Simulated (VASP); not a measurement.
Set up this calculation in VASP 6.6.1, as the native input.

- Task: single point
- Functional: PBEsol
- Potentials or basis: VASP PAW PBE potentials, release 64 (Al, Cu)
- Cutoff: 520 eV
- k mesh: 8 × 8 × 4
- Occupations: gaussian, width 0.1 eV
- Spin: no spin polarisation
- Dipole correction: no
- Further INCAR settings: ALGO = Fast; EDIFF = 1e-07; NBANDS = 18

The structure of Al3Cu lies in POSCAR:

```
Al3Cu
1.0
    2.7556511709      0.0068593713      0.0121407218
    0.0068593713      2.8282971855      0.0047033599
    0.0328311123      0.0127188925      7.5882174053
Al Cu
3 1
Direct
   -0.0228853893     -0.0222252180      0.4968470408
    0.4830251217      0.4898903899      0.2382610015
    0.4760903076      0.5384974517      0.7670720734
    0.0095014776      0.0128975920      0.0065834851
```

These files were run (other wordings do the same):

INCAR

```
SYSTEM = Al3Cu
ALGO = Fast ; EDIFF = 1E-7
ENCUT = 520 ; GGA = PS
ISIF = 2 ; ISMEAR = 0
LASPH = .TRUE. ; LCHARG = .FALSE.
LREAL = .FALSE. ; LWAVE = .FALSE.
NBANDS = 18 ; NELM = 60
PREC = Accurate ; SIGMA = 0.1
```

KPOINTS

```
k-points
0
G
  8 8 4
  0 0 0
```

Potentials or basis: VASP PAW PBE potentials, release 64 (Al, Cu).

The run is started by

```bash
$ cat potpaw_PBE.64/Al/POTCAR potpaw_PBE.64/Cu/POTCAR > POTCAR
$ mpirun -np 1 vasp_std > vasp.out
```

It gave:

```yaml
Pressure: -0.6 GPa
Largest_force: 0.590 eV/Å
Band_gap_on_the_k_mesh: zero (bands 10 and 11 overlap by 6.03 eV)
```

Caveat: the PAW data sets were made with another functional, which shifts forces and pressure a little.

Wall time 3.3 min on 1 thread of Intel(R) Xeon(R) Platinum 8375C CPU @ 2.90GHz (Ice Lake), on a shared host, peak memory 0.25 GiB.
